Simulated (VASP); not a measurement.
Crystal: BaNa2V2CoO8.

```xyz
14
Lattice="5.5489 0.0000 0.0000 -2.7744 4.8055 0.0000 0.0000 0.0000 7.0741" Properties=species:S:1:pos:R:3 pbc="T T T"
Na    2.7745    1.6018    4.7106
Na    0.0000    3.2037    2.3635
Ba    0.0000    0.0000    0.0000
V     0.0000    3.2037    5.4060
V     2.7745    1.6018    1.6681
Co    0.0000    0.0000    3.5370
O     2.7745    1.6018    7.0607
O     0.0000    3.2037    0.0134
O     1.4066    0.8121    2.2588
O     4.1423    0.8121    2.2588
O     2.7744    3.1812    2.2588
O     0.0000    1.6243    4.8153
O    -1.3678    3.9934    4.8153
O     1.3678    3.9934    4.8153
```

```yaml
Program: VASP 6.6.1
Task: relaxation of the atoms
Functional: PBE
Potentials_or_basis: VASP PAW PBE potentials, release 64 (Na_pv, Ba_sv, V_sv, Co, O)
Cutoff: 520 eV
k_mesh: 4 × 4 × 3
Occupations: fermi-dirac, width 0.02 eV
Spin: collinear spin, ferromagnetic start
Starting_moments: "[0.0, 0.0, 0.0, 0.0, 0.0, 3.0, 0.0, 0.0, 0.0, 0.0, 0.0, 0.0, 0.0, 0.0] μB"
```

At the start: pressure 6.7 GPa; volume 13.47 Å³/atom.

Problem. How do energy, volume and symmetry change on relaxing?

Solution. Over 17 steps the energy falls by 19.2 meV/atom at a fixed cell; space group P-3m1 (No. 164, to 0.1 Å) before and after; moment 3.00 μB per cell.

The path:
```
step  energy change (eV)  largest force (eV/Å)  pressure (GPa)
   1              0.0000                1.8269            6.71
   2              0.1636                2.2931           -1.13
   3             -0.2425                0.7334            2.79
   4             -0.2116                1.4419            1.39
   5             -0.2564                0.1653            2.24
   6             -0.2622                0.0957            2.17
   7             -0.2653                0.0954            2.06
   8             -0.2653                0.0933            2.08
   9             -0.2661                0.0793            2.04
  10             -0.2677                0.0385            1.92
  11             -0.2670                0.0922            1.73
  12             -0.2680                0.0535            1.86
  13             -0.2679                0.1167            2.03
  14             -0.2682                0.0234            1.94
  15             -0.2682                0.0532            1.99
  16             -0.2683                0.0226            1.96
  17             -0.2684                0.0171            1.95
```

Final structure:
```yaml
crystal:
  lattice:
    - [5.54890, 0.00000, 0.00000]
    - [-2.77445, 4.80549, 0.00000]
    - [0.00000, 0.00000, 7.07410]
  atoms:
    - { symbol: Na, position: [0.66667, 0.33333, 0.66054] }
    - { symbol: Na, position: [0.33333, 0.66667, 0.33946] }
    - { symbol: Ba, position: [0.00000, 0.00000, 0.00000] }
    - { symbol: V, position: [0.33333, 0.66667, 0.76762] }
    - { symbol: V, position: [0.66667, 0.33333, 0.23238] }
    - { symbol: Co, position: [0.00000, 0.00000, 0.50000] }
    - { symbol: O, position: [0.66667, 0.33333, 0.99055] }
    - { symbol: O, position: [0.33333, 0.66667, 0.00945] }
    - { symbol: O, position: [0.33333, 0.16666, 0.32368] }
    - { symbol: O, position: [0.83334, 0.16666, 0.32368] }
    - { symbol: O, position: [0.83334, 0.66667, 0.32368] }
    - { symbol: O, position: [0.16666, 0.33333, 0.67632] }
    - { symbol: O, position: [0.16666, 0.83334, 0.67632] }
    - { symbol: O, position: [0.66667, 0.83334, 0.67632] }
```

Caveat: a cell with one magnetic atom can't hold antiferromagnetic order, which such compounds often take.

The PBE relaxation behind this (14 atoms in its input) needed 20 min on 4 MPI ranks of Intel Xeon Platinum 8488C (Sapphire Rapids). Launch command: `mpirun -np 4 vasp_std > vasp.out`. The host was shared, so the time is rough.
